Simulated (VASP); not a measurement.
# MnS (Fm-3m) in VASP: notebook

MnS is run at these levels: PBE, PBE+D3(BJ); tasks: single point, relaxation of cell and atoms.

Program: VASP 6.6.1. These are calculated values, not measurements. Logs are shortened: lines on timing, memory, paths and dates and some standing lists are left out, and cuts for length are marked.

## (1) The cell of the first run

It takes space group Fm-3m (No. 225, cubic). Conventional cell: a = 5.209 Å, b = 5.209 Å, c = 5.209 Å, α = 90.00°, β = 90.00°, γ = 90.00°. Mn (site symmetry m-3m) has 6 S at 2.60 Å within 3.4 Å. Within 3.4 Å of S (site symmetry m-3m) lie 6 Mn at 2.60 Å.

## (2) Single point, PBE, collinear spin, ferromagnetic start

Input file INCAR:

```
ALGO = Normal
EDIFF = 1E-7
ENCUT = 520
GGA = PE
ISIF = 2
ISMEAR = 0
ISPIN = 2
LASPH = T
LCHARG = F
LMAXMIX = 4
LORBIT = 11
LREAL = F
LWAVE = F
MAGMOM = 4 0
NBANDS = 20
NELM = 150
PREC = Accurate
SIGMA = 0.024
```

Input file KPOINTS:

```
k-points
0
Gamma
  9 9 9
```

Input file POSCAR:

```
MnS
1.0
    0.0000000000      2.6045000000      2.6045000000
    2.6045000000      0.0000000000      2.6045000000
    2.6045000000      2.6045000000      0.0000000000
Mn S
1 1
Direct
    0.0000000000      0.0000000000      0.0000000000
    0.5000000000      0.5000000000      0.5000000000
```

Potentials or basis: VASP PAW PBE potentials, release 64 (Mn_pv, S).

Started as:

```
> cat potpaw_PBE.64/Mn_pv/POTCAR potpaw_PBE.64/S/POTCAR > POTCAR
> mpirun -np 1 vasp_std > vasp.out
```

OUTCAR:

```text
EDIFF = 1E-7
   ENCUT = 520
   GGA = PE
   ISIF = 2
   ISMEAR = 0
   ISPIN = 2
   LASPH = T
   LORBIT = 11
   LREAL = F
   NELM = 150
   PREC = Accurate

 ion  position               nearest neighbor table
   1  0.000  0.000  0.000-   2 2.60   2 2.60   2 2.60   2 2.60   2 2.60   2 2.60
   2  0.500  0.500  0.500-   1 2.60   1 2.60   1 2.60   1 2.60   1 2.60   1 2.60

  LATTYP: Found a face centered cubic cell.
 ALAT       =     5.2090000000

  Lattice vectors:

 A1 = (   0.0000000000,   2.6045000000,   2.6045000000)
 A2 = (   2.6045000000,   0.0000000000,   2.6045000000)
 A3 = (   2.6045000000,   2.6045000000,   0.0000000000)

Analysis of symmetry for initial positions (statically):
=====================================================================
 Subroutine PRICEL returns:
 Original cell was already a primitive cell.

 Routine SETGRP: Setting up the symmetry group for a
 face centered cubic supercell.

 Subroutine GETGRP returns: Found 48 space group operations
 (whereof 48 operations were pure point group operations)
 out of a pool of 48 trial point group operations.

The static configuration has the point symmetry O_h .

Analysis of symmetry for dynamics (positions and initial velocities):
=====================================================================
 Subroutine PRICEL returns:
 Original cell was already a primitive cell.

 Routine SETGRP: Setting up the symmetry group for a
 face centered cubic supercell.

 Subroutine GETGRP returns: Found 48 space group operations
 (whereof 48 operations were pure point group operations)
 out of a pool of 48 trial point group operations.

The dynamic configuration has the point symmetry O_h .

Analysis of structural, dynamic, and magnetic symmetry:
=====================================================================
 Subroutine PRICEL returns:
 Original cell was already a primitive cell.

 Routine SETGRP: Setting up the symmetry group for a
 face centered cubic supercell.

 Subroutine GETGRP returns: Found 48 space group operations
 (whereof 48 operations were pure point group operations)
 out of a pool of 48 trial point group operations.

The overall configuration has the point symmetry O_h .

 Subroutine INISYM returns: Found 48 space group operations
 (whereof 48 operations are pure point group operations),
 and found     1 'primitive' translations

----------------------------------------------------------------------------------------

                                     Primitive cell

  volume of cell :      35.3348

  direct lattice vectors                    reciprocal lattice vectors
     0.000000000  2.604500000  2.604500000    -0.191975427  0.191975427  0.191975427
     2.604500000  0.000000000  2.604500000     0.191975427 -0.191975427  0.191975427
     2.604500000  2.604500000  0.000000000     0.191975427  0.191975427 -0.191975427

  length of vectors
     3.683319223  3.683319223  3.683319223     0.332511194  0.332511194  0.332511194

  position of ions in fractional coordinates (direct lattice)
     0.000000000  0.000000000  0.000000000
     0.500000000  0.500000000  0.500000000

  ion indices of the primitive-cell ions
   primitive index   ion index
                 1           1
                 2           2

----------------------------------------------------------------------------------------

 KPOINTS: k-points

Automatic generation of k-mesh.
 Grid dimensions read from file:
 generate k-points for:    9    9    9

 Generating k-lattice:

  Cartesian coordinates                     Fractional coordinates (reciprocal lattice)
    -0.021330603  0.021330603  0.021330603     0.111111111  0.000000000  0.000000000
     0.021330603 -0.021330603  0.021330603     0.000000000  0.111111111  0.000000000
     0.021330603  0.021330603 -0.021330603     0.000000000  0.000000000  0.111111111

  Length of vectors
     0.036945688  0.036945688  0.036945688

  Shift w.r.t. Gamma in fractional coordinates (k-lattice)
     0.000000000  0.000000000  0.000000000

 Subroutine IBZKPT returns following result:
 ===========================================

 Found     35 irreducible k-points:

 Following reciprocal coordinates:
            Coordinates               Weight
  0.000000  0.000000  0.000000      1.000000
  0.111111  0.000000  0.000000      8.000000
  0.222222  0.000000  0.000000      8.000000
  0.333333  0.000000  0.000000      8.000000
  0.444444  0.000000  0.000000      8.000000
  0.111111  0.111111  0.000000      6.000000
[... 16 lines left out ...]
 -0.333333  0.333333  0.000000     12.000000
  0.444444  0.444444  0.000000      6.000000
 [... further k-points ...]
   k-points           NKPTS =     35   k-points in BZ     NKDIM =     35   number of bands    NBANDS=     20
   number of dos      NEDOS =    301   number of ions     NIONS =      2
   total plane-waves  NPLWV =  21952
   dimension x,y,z NGX =    28 NGY =   28 NGZ =   28
   dimension x,y,z NGXF=    56 NGYF=   56 NGZF=   56
   ions per type =               1   1
   NGX,Y,Z   is equivalent  to a cutoff of  12.64, 12.64, 12.64 a.u.
   NGXF,Y,Z  is equivalent  to a cutoff of  25.28, 25.28, 25.28 a.u.
 SYSTEM =  unknown system
   PREC   = accura    normal or accurate (medium, high low for compatibility)
   ISTART =      0    job   : 0-new  1-cont  2-samecut
   ICHARG =      2    charge: 1-file 2-atom 10-const
   ISPIN  =      2    spin polarized calculation?
   LNONCOLLINEAR =      F non collinear calculations
   LSORBIT =      F    spin-orbit coupling
   LASPH  =      T    aspherical Exc in radial PAW
   ENCUT  =  520.0 eV  38.22 Ry    6.18 a.u.   6.85  6.85  6.85*2*pi/ulx,y,z
   NELM   =    150;   NELMIN=  2; NELMDL= -5     # of ELM steps
   EDIFF  = 0.1E-06   stopping-criterion for ELM
   LREAL  =      F    real-space projection
   EDIFFG = 0.1E-05   stopping-criterion for IOM
   NSW    =      0    number of steps for IOM
   IBRION =     -1    ionic relax: 0-MD 1-quasi-New 2-CG
   NFREE  =      0    steps in history (QN), initial steepest desc. (CG)
   ISIF   =      2    stress and relaxation
   ISYM   =      2    0-nonsym 1-usesym 2-fastsym
   POTIM  = 0.5000    time-step for ionic-motion
   TEBEG  =    0.0;   TEEND  =   0.0 temperature during run
   PSTRESS=    0.0 pullay stress
   NELECT =      19.0000    total number of electrons
   NUPDOWN=      -1.0000    fix difference up-down
   EMIN   =  10.00;   EMAX   =-10.00  energy-range for DOS
   EFERMI =   0.00;   METHOD = LEGACY
   ISMEAR =     0;   SIGMA  =   0.02  broadening in eV -4-tet -1-fermi 0-gaus
   EFERMI_NEDOS =   21; number of points for ismear=-14 and -15
   IALGO  =     38    algorithm
   IMIX   =      4    mixing-type and parameters
     AMIX     =   0.40;   BMIX     =  1.00
     AMIX_MAG =   1.60;   BMIX_MAG =  1.00
  volume/ion in A,a.u.               =      17.67       119.23
  Fermi-wavevector in a.u.,A,eV,Ry     =   1.331246  2.515690 24.112464  1.772216
  Thomas-Fermi vector in A             =   2.460272
   LORBIT       =     11    0 simple, 1 ext, 2 COOP (PROOUT), +10 PAW based schemes
   GGA     = PE    functional components
   LHFCALC =     F    Hartree Fock is set to
   AEXX    =    0.0000 exact exchange contribution
   IVDW    =     0    specifies the selected vdW correction
   LEPSILON=     F    determine dielectric tensor
   LRPA    =     F    only Hartree local field effects (RPA)
 spin polarized calculation
 Gauss-broadening in eV      SIGMA  =   0.02
  energy-cutoff  :      520.00
  volume of cell :       35.33
 maximum number of plane-waves:       963
   NGX = 13   NGY = 13   NGZ = 13

 number of electron      18.9999989 magnetization       4.7200384

 Free energy of the ion-electron system (eV)
  ---------------------------------------------------
  ext. energy  EPLUGINS =         0.00000000
  ---------------------------------------------------
  free energy    TOTEN  =       -14.06654063 eV

  energy without entropy =      -14.06619967  energy(sigma->0) =      -14.06637015

 E-fermi :   6.6273     XC(G=0): -10.6416

 val. band max:        6.6171914455   @ k =  -0.2222   0.1111   0.0000
 cond. band min:       6.6420863716   @ k =  -0.3333   0.2222   0.0000
 fundamental gap:      0.0248949261
 Fermi energy:         6.6272892199

 spin component 1

 k-point     1 :       0.0000    0.0000    0.0000
  band No.  band energies     occupation
      1     -44.0632      1.00000
      2     -44.0632      1.00000
      3     -44.0632      1.00000
      4      -7.9383      1.00000
      5       3.2532      1.00000
      6       3.2532      1.00000
[... 12 lines left out ...]
     19      18.4169      0.00000
     20      18.7966      0.00000
[... 507 lines left out ...]
 k-point    24 :       0.4444    0.4444    0.0000
  band No.  band energies     occupation
      1     -44.0703      1.00000
      2     -44.0662      1.00000
      3     -44.0662      1.00000
      4      -6.5217      1.00000
      5       0.7073      1.00000
      6       2.7520      1.00000
[... 12 lines left out ...]
     19      21.3186      0.00000
     20      21.3186      0.00000

 [... further k-points ...]

 spin component 2

 k-point     1 :       0.0000    0.0000    0.0000
  band No.  band energies     occupation
      1     -39.5279      1.00000
      2     -39.5279      1.00000
      3     -39.5279      1.00000
      4      -7.6413      1.00000
      5       4.9867      1.00000
      6       4.9867      1.00000
[... 12 lines left out ...]
     19      19.4547      0.00000
     20      20.5103      0.00000
[... 507 lines left out ...]
 k-point    24 :       0.4444    0.4444    0.0000
  band No.  band energies     occupation
      1     -39.5375      1.00000
      2     -39.5320      1.00000
      3     -39.5320      1.00000
      4      -6.2542      1.00000
      5       1.1259      1.00000
      6       3.4952      1.00000
[... 12 lines left out ...]
     19      21.7216      0.00000
     20      21.7216      0.00000

 [... further k-points ...]

------------------------ aborting loop because EDIFF is reached ----------------------------------------

  FORCE on cell =-STRESS in cart. coord.  units (eV):
  Direction    XX          YY          ZZ          XY          YZ          ZX
  --------------------------------------------------------------------------------------
  -------------------------------------------------------------------------------------
  Total       -0.6283578     -0.6283578     -0.6283578     -0.0000000     -0.0000000      0.0000000
  in kB      -28.4914475    -28.4914475    -28.4914475     -0.0000000     -0.0000000      0.0000000
  external PRESSURE =     -28.4914475 kB  Pullay stress =       0.0000000 kB

 VOLUME and BASIS-vectors are now :
 -----------------------------------------------------------------------------
  energy-cutoff  :      520.00
  volume of cell :       35.33
      direct lattice vectors                 reciprocal lattice vectors
     0.000000000  2.604500000  2.604500000    -0.191975427  0.191975427  0.191975427
     2.604500000  0.000000000  2.604500000     0.191975427 -0.191975427  0.191975427
     2.604500000  2.604500000  0.000000000     0.191975427  0.191975427 -0.191975427

 POSITION                                       TOTAL-FORCE (eV/Angst)
 -----------------------------------------------------------------------------------
      0.00000      0.00000      0.00000         0.000000      0.000000     -0.000000
      2.60450      2.60450      2.60450        -0.000000     -0.000000      0.000000
 -----------------------------------------------------------------------------------
    total drift:                               -0.000000      0.000000      0.000000

  FREE ENERGIE OF THE ION-ELECTRON SYSTEM (eV)
  ---------------------------------------------------
  free  energy   TOTEN  =       -14.0665406300 eV

  energy  without entropy=      -14.0661996689  energy(sigma->0) =      -14.06637015

 total charge

# of ion       s       p       d       tot
------------------------------------------
    1        0.215   6.162   4.928  11.305
    2        1.327   2.401   0.000   3.728
--------------------------------------------------
tot          1.542   8.563   4.928  15.033

 magnetization (x)

# of ion       s       p       d       tot
------------------------------------------
    1        0.052   0.039   4.171   4.261
    2        0.027   0.081   0.000   0.108
--------------------------------------------------
tot          0.078   0.120   4.171   4.369
```

Wall time 58 s (1 thread of Oxide Virtual Turin-like, shared host); peak memory 0.16 GiB.

What came out:

| Item | Value |
| --- | --- |
| Free energy | -14.0665 eV |
| Pressure | -2.8 GPa |
| Net moment | 4.72 μB per cell |
| Site moments | Mn +4.26; S +0.11 μB |
| Valence electrons inside the program's atomic spheres | Mn 11.30; S 3.73 |

Caveat: a cell with one magnetic atom can't hold antiferromagnetic order, which such compounds often take; semilocal functionals often make such compounds metallic where correlation or magnetic order opens a gap, which also shifts bond lengths. With open d or f shells a metallic result of PBE can be an artefact of self-interaction; +U or a hybrid may open a gap.

## (3) Single point, PBE, collinear spin, ferromagnetic start

Input file INCAR:

```
SYSTEM = MnS
PREC = Accurate
ENCUT = 520
EDIFF = 1E-7
ISMEAR = 0
SIGMA = 0.025
LREAL = .FALSE.
LASPH = .TRUE.
NELM = 150
ALGO = Fast
ISIF = 2
LWAVE = .FALSE.
LCHARG = .FALSE.
ISPIN = 2
MAGMOM = 4 0
LORBIT = 11
LMAXMIX = 4
GGA = PE
NBANDS = 20
```

Input file KPOINTS:

```
regular mesh
0
G
  9 9 9
  0 0 0
```

POSCAR is that of step 2.

Potentials or basis: VASP PAW PBE potentials, release 64 (Mn_pv, S).

Started as:

```
> cat potpaw_PBE.64/Mn_pv/POTCAR potpaw_PBE.64/S/POTCAR > POTCAR
> mpirun -np 1 vasp_std > vasp.out
```

Run time: 84 s. Hardware: 1 thread of Oxide Virtual Turin-like, shared host; peak memory 0.15 GiB.

Results (log left out):

```
Free energy                                           : -14.0666 eV
Pressure                                              : -2.9 GPa
Net moment                                            : 4.72 μB per cell
Site moments                                          : Mn +4.26; S +0.11 μB
Valence electrons inside the program's atomic spheres : Mn 11.30; S 3.73
```

Levels at points of the mesh, in eV from the Fermi level:
Spin up:
| k point | band 8 | band 9 | band 10 | band 11 | band 12 | band 13 | band 14 | band 15 | band 16 | band 17 |
| --- | --- | --- | --- | --- | --- | --- | --- | --- | --- | --- |
| (0.00, 0.00, 0.00) | -3.27 | -3.27 | -1.86 | -1.86 | -1.86 | 1.72 | 8.61 | 8.61 | 8.61 | 10.63 |
Spin down:
```tsv
k point	band 4	band 5	band 6	band 7	band 8	band 9	band 10	band 11
(0.00, 0.00, 0.00)	-14.27	-1.64	-1.64	-1.64	0.32	0.32	0.32	0.37
```

Caveat: a cell with one magnetic atom can't hold antiferromagnetic order, which such compounds often take; semilocal functionals often make such compounds metallic where correlation or magnetic order opens a gap, which also shifts bond lengths. With open d or f shells a metallic result of PBE can be an artefact of self-interaction; +U or a hybrid may open a gap.

## (4) Single point, PBE, collinear spin, ferromagnetic start

Input file INCAR:

```
SYSTEM = MnS
PREC     = Accurate       ! precision mode
ENCUT    = 520            ! plane-wave cutoff, eV
EDIFF    = 1E-6           ! SCF threshold, eV
ISMEAR   = 0              ! smearing method
SIGMA    = 0.026000000000000002 ! smearing width, eV
LREAL    = .False.        ! projectors in reciprocal space
LASPH    = .True.         ! aspherical terms in the spheres
NELM     = 150            ! most SCF steps
ALGO     = Normal         ! electronic algorithm
ISIF     = 2              ! what is computed and relaxed
LWAVE    = .False.        ! write WAVECAR
LCHARG   = .False.        ! write CHGCAR
ISPIN    = 2              ! spin polarisation
MAGMOM   = 4 0            ! initial moments
LORBIT   = 11             ! projections on sites
LMAXMIX  = 4              ! l up to which the mixer works
GGA      = PE             ! functional
NBANDS   = 20             ! bands
```

Input file KPOINTS:

```
Automatic mesh
0
Gamma
  9 9 9
  0 0 0
```

POSCAR is that of step 3.

Started as:

```
> cat potpaw_PBE.64/Mn_pv/POTCAR potpaw_PBE.64/S/POTCAR > POTCAR
> mpirun -np 1 vasp_std > vasp.out
```

It took 75 s on 1 thread of Oxide Virtual Turin-like, shared host; peak memory 0.15 GiB.

It converged, with:

| Quantity | Value |
| --- | --- |
| Free energy | -14.0666 eV |
| Pressure | -2.9 GPa |
| Net moment | 4.72 μB per cell |
| Site moments | Mn +4.26; S +0.11 μB |
| Valence electrons inside the program's atomic spheres | Mn 11.30; S 3.73 |

Levels at points of the mesh, in eV from the Fermi level:
Spin up:
| k point | band 9 | band 10 | band 11 | band 12 | band 13 | band 14 | band 15 | band 16 |
| --- | --- | --- | --- | --- | --- | --- | --- | --- |
| (0.00, 0.00, 0.00) | -3.27 | -1.86 | -1.86 | -1.86 | 1.72 | 8.61 | 8.61 | 8.61 |
Spin down:
```tsv
k point	band 4	band 5	band 6	band 7	band 8	band 9	band 10	band 11
(0.00, 0.00, 0.00)	-14.27	-1.64	-1.64	-1.64	0.33	0.33	0.33	0.37
```

Caveat: a cell with one magnetic atom can't hold antiferromagnetic order, which such compounds often take; semilocal functionals often make such compounds metallic where correlation or magnetic order opens a gap, which also shifts bond lengths. With open d or f shells a metallic result of PBE can be an artefact of self-interaction; +U or a hybrid may open a gap.

## (5) Single point, PBE, collinear spin, ferromagnetic start

Input file INCAR:

```
SYSTEM = MnS
PREC = Accurate ; ENCUT = 520
EDIFF = 1E-6 ; ISMEAR = 0
SIGMA = 0.028000000000000004 ; LREAL = .False.
LASPH = .True. ; NELM = 150
ALGO = Normal ; ISIF = 2
LWAVE = .False. ; LCHARG = .True.
ISPIN = 2 ; MAGMOM = 4 0
LORBIT = 11 ; LMAXMIX = 4
GGA = PE ; LELF = .True.
LVHAR = .True. ; NBANDS = 20
```

Input file KPOINTS:

```
regular mesh
0
Gamma
  9 9 9
  0 0 0
```

POSCAR is that of step 4.

Started as:

```
> cat potpaw_PBE.64/Mn_pv/POTCAR potpaw_PBE.64/S/POTCAR > POTCAR
> mpirun -np 1 vasp_std > vasp.out
```

Wall time 89 s (1 thread of Oxide Virtual Turin-like, shared host); peak memory 0.16 GiB.

The run converged. Its results:

* Free energy: -14.0666 eV
* Pressure: -2.9 GPa
* Net moment: 4.72 μB per cell
* Site moments: Mn +4.26; S +0.11 μB
* Valence electrons inside the program's atomic spheres: Mn 11.30; S 3.73

Levels at points of the mesh, in eV from the Fermi level:
Spin up:
```
           k point  band 10  band 11  band 12  band 13  band 14  band 15
(0.00, 0.00, 0.00)    -1.86    -1.86    -1.86     1.73     8.61     8.61
```
Spin down:
```csv
k point,band 4,band 5,band 6,band 7,band 8,band 9,band 10,band 11
"(0.00, 0.00, 0.00)",-14.27,-1.64,-1.64,-1.64,0.33,0.33,0.33,0.37
```

Caveat: a cell with one magnetic atom can't hold antiferromagnetic order, which such compounds often take; semilocal functionals often make such compounds metallic where correlation or magnetic order opens a gap, which also shifts bond lengths.

[end of part 1 of 2]
